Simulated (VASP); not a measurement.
A run of VASP 6.6.1 is set up as follows.

The input INCAR:

```
SYSTEM = PbS
  ALGO = Normal
  EDIFF = 1E-6
  ENCUT = 500
  GGA = PE
  GGA_COMPAT = .False.
  ISIF = 2
  ISMEAR = 0
  LASPH = .True.
  LCHARG = .False.
  LREAL = .False.
  LWAVE = .False.
  NBANDS = 17
  NELM = 120
  PREC = Accurate
  SIGMA = 0.02
```

KPOINTS

```
k-points
0
Gamma
  4 4 4
  0 0 0
```

File POSCAR:

```
PbS
1.0
    0.0000000000      2.9657500000      2.9657500000
    2.9657500000      0.0000000000      2.9657500000
    2.9657500000      2.9657500000      0.0000000000
Pb S
1 1
Direct
    0.0000000000      0.0000000000      0.0000000000
    0.5000000000      0.5000000000      0.5000000000
```

Potentials or basis: VASP PAW PBE potentials, release 64 (Pb_d, S).

Run with:

```bash
$ cat potpaw_PBE.64/Pb_d/POTCAR potpaw_PBE.64/S/POTCAR > POTCAR
$ mpirun -np 1 vasp_std > vasp.out
```

(1) Predict the pressure.

(2) Predict the band gap on the k mesh.

Answers

(1) 2.2 GPa.

(2) 0.36 eV.

Caveat: the k points lie up to 0.46 Å⁻¹ apart; spin-orbit coupling is left out, which moves the levels of the heavy elements.

The PBE single point behind this (2 atoms in its input) took 12 s of wall time on one MPI rank of Intel Xeon 8481C. The host was shared with other jobs, which can slow a run.
